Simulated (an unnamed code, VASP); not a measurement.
Ti2Hg in VASP and in the unnamed code

```
Ti Hg
1.0
     0.00000    2.95148    2.95148
     2.95148    0.00000    2.95148
     2.95148    2.95148    0.00000
Ti Hg
2 1
Direct
  0.75000 0.75000 0.75000
  0.50000 0.50000 0.50000
  0.00000 0.00000 0.00000
```

Change from the starting cell: species swapped into the Cu2Se type (F-43m, No. 216).

Alike in both runs: task relaxation of cell and atoms; functional PBE; k mesh 6 × 6 × 6; occupations gaussian, width 0.1 eV; no spin polarisation.

|  | VASP | unnamed code |
| --- | --- | --- |
| version | VASP 6.6.1 | unnamed code |
| potentials or method | VASP PAW PBE potentials, release 64 (Ti_sv, Hg), cutoff 600 eV | scalar-relativistic, plane waves, PAW |
| valence electrons in the cell | 36 | 44 |

The unnamed code gave:

| Property | Result |
| --- | --- |
| gap on the k mesh at the Fermi level, each at its own relaxed structure (eV) | none |
| relaxed volume (Å³/atom) | 21.45 |
| relaxed length of the cell vector where the two differ most in proportion (Å) | 4.498 |

Question: Estimate VASP's values.

Answer: gap on the k mesh at the Fermi level, each at its own relaxed structure (eV): none; relaxed volume (Å³/atom): 21.48; relaxed length of the cell vector where the two differ most in proportion (Å): 4.500.

A gap of «none» marks a metal or a gap that the smearing closes. VASP's potentials hold 36 valence electrons a cell and the unnamed code's 44, so a difference there can come from the potentials and not from the codes.

Spin-orbit coupling is off throughout. Noted on VASP's run: the volume moved by over 15 %.

How long it took:

- unnamed code: 20 s of wall time on 1 thread of an Intel Xeon 6975P-C (Granite Rapids), started by `dft run input.yaml --threads 1 --pin off --max-ram 2560MiB --backend cpu --events-out ev --progress --plain --runs-dir out`.

Each run was timed once on a host shared with other jobs, which can slow it. The unnamed code's time covers its whole relaxation, of 7 steps. The unnamed code was a development build.
